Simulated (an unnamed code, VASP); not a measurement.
**Two plane-wave programs on CdF2**

```
Cd F
1.0
     0.00000    2.77477    2.77477
     2.77477    0.00000    2.77477
     2.77477    2.77477    0.00000
Cd F
1 2
Direct
  0.50000 0.50000 0.50000
  0.25000 0.25000 0.25000
  0.75000 0.75000 0.75000
```

Alike in both runs: functional revPBE; k mesh 8 × 8 × 8; no spin polarisation.

The unnamed code relaxed the structure, and its values are those at the end. VASP's run is a single point on that final structure, the one shown.

```csv
,VASP,unnamed code
version,VASP 6.6.1,unnamed code
potentials or method,"VASP PAW PBE potentials, release 64 (Cd, F)","scalar-relativistic, plane waves, PAW"
plane-wave cutoff (eV),600,420
occupations,"gaussian, width 0.01 eV",fixed
valence electrons in the cell,26,34
```

|  | VASP | unnamed code | unnamed code less VASP |
| --- | --- | --- | --- |
| gap on the k mesh at the Fermi level (eV) | 2.91 | 2.94 | +0.027 |
| pressure (GPa) | 0.2 | 0.0 | -0.22 |

VASP's potentials were made for PBE, not for revPBE. VASP's potentials hold 26 valence electrons a cell and the unnamed code's 34, so a difference there can come from the potentials and not from the codes.

Time and hardware:

- unnamed code: 21 s of wall time on 1 thread of an Intel Xeon at 2.7 GHz, started by `dft run input.yaml --threads 1 --pin off --max-ram 2560MiB --backend cpu --events-out ev --progress --plain --runs-dir out`.

Each run was timed once on a host shared with other jobs, which can slow it. The unnamed code's time covers its whole relaxation, of 7 steps. The unnamed code was a development build.
